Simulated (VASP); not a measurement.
ScAl3:

```
Sc Al
1.0
    -2.01280    2.01280    4.42320
     2.01280   -2.01280    4.42320
     2.01280    2.01280   -4.42320
Sc Al
1 3
Direct
  0.00000 0.00000 0.00000
  0.75000 0.25000 0.50000
  0.25000 0.75000 0.50000
  0.50000 0.50000 0.00000
```

```yaml
Program: VASP 6.6.1
Task: relaxation of cell and atoms
Functional: LDA
Potentials_or_basis: VASP PAW LDA potentials, release 64 (Sc_sv, Al)
Cutoff: 600 eV
k_mesh: 14 × 14 × 14
Occupations: gaussian, width 0.1 eV
Spin: no spin polarisation
```

At the start: pressure -4.5 GPa; volume 17.92 Å³/atom.

**Question.** Where does the relaxation end?

**Answer.** Over 8 steps the energy falls by 14.4 meV/atom and the volume is 16.96 Å³/atom (-5.4 %); space group I4/mmm (No. 139, to 0.1 Å) before and after.

Step by step:
```tsv
step	energy change (eV)	largest force (eV/Å)	pressure (GPa)	volume (Å³)
1	0.0000	0.0000	-4.53	71.68
2	-0.0505	0.0000	1.82	66.55
3	-0.0574	0.0000	-0.06	67.81
4	-0.0574	0.0000	0.08	67.74
5	-0.0576	0.0000	0.11	67.72
6	-0.0576	0.0000	0.11	67.71
7	-0.0576	0.0000	0.11	67.72
8	-0.0576	0.0000	-0.02	67.84
```

Final structure:
```yaml
crystal:
  lattice:
    - [-1.97818, 1.97818, 4.33419]
    - [1.97818, -1.97818, 4.33419]
    - [1.97818, 1.97818, -4.33419]
  atoms:
    - { symbol: Sc, position: [0.00000, 0.00000, 0.00000] }
    - { symbol: Al, position: [0.75000, 0.25000, 0.50000] }
    - { symbol: Al, position: [0.25000, 0.75000, 0.50000] }
    - { symbol: Al, position: [0.50000, 0.50000, 0.00000] }
```

The LDA cell relaxation behind this (4 atoms in its input) needed 43 min (wall time) on one MPI rank of virtual AMD Turin. The command was `mpirun -np 1 vasp_std > vasp.out`. The host was shared with other jobs, which can slow a run.
